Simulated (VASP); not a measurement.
Crystal: TiSi2.

```
CELL_PARAMETERS angstrom
1.76511 -6.75928 0.00000
1.76511 6.75928 0.00000
0.00000 0.00000 3.56517
ATOMIC_POSITIONS crystal
Ti 0.89688 0.10312 0.75000
Ti 0.10312 0.89688 0.25000
Si 0.55825 0.44175 0.75000
Si 0.44175 0.55825 0.25000
Si 0.24969 0.75031 0.75000
Si 0.75031 0.24969 0.25000
```

```yaml
Program: VASP 6.6.1
Task: relaxation of cell and atoms
Functional: LDA
Potentials_or_basis: VASP PAW LDA potentials, release 64 (Ti_sv, Si)
Cutoff: 500 eV
k_mesh: 8 × 8 × 8
Occupations: gaussian, width 0.1 eV
Spin: no spin polarisation
```

At the start: pressure -5.2 GPa; volume 14.18 Å³/atom.

**Question.** How do energy, volume and symmetry change on relaxing?

**Answer.** Over 11 steps the energy falls by 9.7 meV/atom and the volume is 13.62 Å³/atom (-3.9 %); space group Cmcm (No. 63, to 0.1 Å) before and after.

Step by step:
```csv
step,energy change (eV),largest force (eV/Å),pressure (GPa),volume (Å³)
1,0.0000,0.1072,-5.23,85.07
2,-0.0132,0.2716,5.16,79.50
3,-0.0521,0.1915,0.02,82.01
4,-0.0563,0.0894,-0.02,81.89
5,-0.0573,0.0444,-0.04,81.79
6,-0.0580,0.0125,0.03,81.72
7,-0.0581,0.0038,0.05,81.70
8,-0.0581,0.0029,-0.05,81.75
9,-0.0581,0.0032,-0.01,81.73
10,-0.0581,0.0033,0.00,81.73
11,-0.0581,0.0020,0.00,81.73
```

Final structure:
```yaml
crystal:
  lattice:
    - [1.74447, -6.63156, 0.00000]
    - [1.74447, 6.63156, 0.00000]
    - [0.00000, 0.00000, 3.53229]
  atoms:
    - { symbol: Ti, position: [0.89748, 0.10252, 0.75000] }
    - { symbol: Ti, position: [0.10252, 0.89748, 0.25000] }
    - { symbol: Si, position: [0.55983, 0.44017, 0.75000] }
    - { symbol: Si, position: [0.44017, 0.55983, 0.25000] }
    - { symbol: Si, position: [0.24950, 0.75050, 0.75000] }
    - { symbol: Si, position: [0.75050, 0.24950, 0.25000] }
```

Run time: the LDA cell relaxation behind this (6 atoms in its input) took 53 min of wall time on one MPI rank of virtual AMD Turin. Command: `mpirun -np 1 vasp_std > vasp.out`. The host was shared, so the time is rough.
